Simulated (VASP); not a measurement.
# TiAl: single point with LDA

Crystal: TiAl.

```
Ti Al
1.0
     3.24213    0.00000    0.00000
     0.00000    3.24213    0.00000
     0.00000    0.00000    2.90073
Ti Al
1 1
Direct
  0.00000 0.00000 0.00000
  0.50000 0.50000 0.50000
```

* Program: VASP 6.6.1
* Task: single point
* Functional: LDA
* Potentials or basis: VASP PAW LDA potentials, release 64 (Ti_sv, Al)
* Cutoff: 520 eV
* k mesh: 16 × 16 × 16
* Occupations: gaussian, width 0.15 eV
* Spin: no spin polarisation

```yaml
Pressure: 0.6 GPa
Band_gap_on_the_k_mesh: zero (an odd number of electrons rules out a gap without spin polarisation)
```

Stress tensor (GPa, compression positive):
```
 1.15  0.00  0.00
 0.00  1.15  0.00
 0.00  0.00 -0.38
```

Levels at points of the mesh, in eV from the Fermi level:
```
           k point  band 3  band 4  band 5  band 6  band 7  band 8  band 9  band 10  band 11  band 12
(0.00, 0.00, 0.00)  -32.65  -32.45   -9.37   -1.63   -1.38    1.55    2.21     2.21     3.73     3.73
(0.50, 0.00, 0.00)  -32.63  -32.44   -6.34   -5.29   -0.67   -0.29    1.08     2.37     2.84     6.53
(0.50, 0.50, 0.00)  -32.78  -32.43   -5.56   -2.33   -2.33   -1.61    1.41     1.41     2.66     4.30
(0.00, 0.00, 0.50)  -32.61  -32.61   -5.18   -5.01   -0.31   -0.20   -0.20     1.95     4.14     6.73
(0.50, 0.00, 0.50)  -32.75  -32.59   -4.80   -2.08   -1.38   -1.32    0.33     0.63     3.02     5.25
(0.50, 0.50, 0.50)  -32.73  -32.73   -3.14   -3.14   -3.14    1.03    2.81     3.08     3.08     3.33
```

It took 4.6 min on 1 thread of Intel Xeon 8259CL, with other jobs on the host, peak memory 0.28 GiB.
